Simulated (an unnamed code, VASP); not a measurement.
# One calculation of TePb, two programs

```xyz
4
Lattice="5.5358 0.0000 0.0000 -2.7679 4.7941 0.0000 0.0000 0.0000 6.6089" Properties=species:S:1:pos:R:3 pbc="T T T"
Pb    0.0000    3.1961   -0.3860
Pb    2.7679    1.5980    2.9185
Te    0.0000    3.1961    2.8709
Te    2.7679    1.5980    6.1753
```

Alike in both runs: functional PBE; k mesh 8 × 8 × 5; occupations fermi-dirac, width 0.1 eV; no spin polarisation.

The unnamed code relaxed the structure, and its values are those at the end. VASP's run is a single point on that final structure, the one shown.

```csv
,VASP,unnamed code
version,VASP 6.6.1,unnamed code
potentials or method,"VASP PAW PBE potentials, release 64 (Pb_d, Te)","PAW with the unnamed code's default frozen-core files, scalar-relativistic"
plane-wave cutoff (eV),520,420
valence electrons in the cell,40,60
```

```csv
,VASP,unnamed code,unnamed code less VASP
pressure (GPa),0.0,0.0,+0.04
```

With one functional, cell and mesh, what is left measures potentials, basis and numerics. VASP's potentials hold 40 valence electrons a cell and the unnamed code's 60, so a difference there can come from the potentials and not from the codes.

Spin-orbit coupling is off throughout.

Time and hardware:

|  | unnamed code | VASP |
| --- | --- | --- |
| wall time | 142 s | not given |
| run on | 1 thread | 1 core |
| processor | Intel Xeon Platinum 8488C (Sapphire Rapids) | Intel Xeon 6975P-C (Granite Rapids) |
| launch command | `dft run input.yaml --threads 1 --pin off --max-ram 3072MiB --backend cpu --events-out ev --progress --plain --runs-dir out` | `mpirun -np 1 vasp_std > vasp.out` |

Each run was timed once on a shared host, so it is rough. The unnamed code's time covers its whole relaxation, of 21 steps. The unnamed code was a development build.
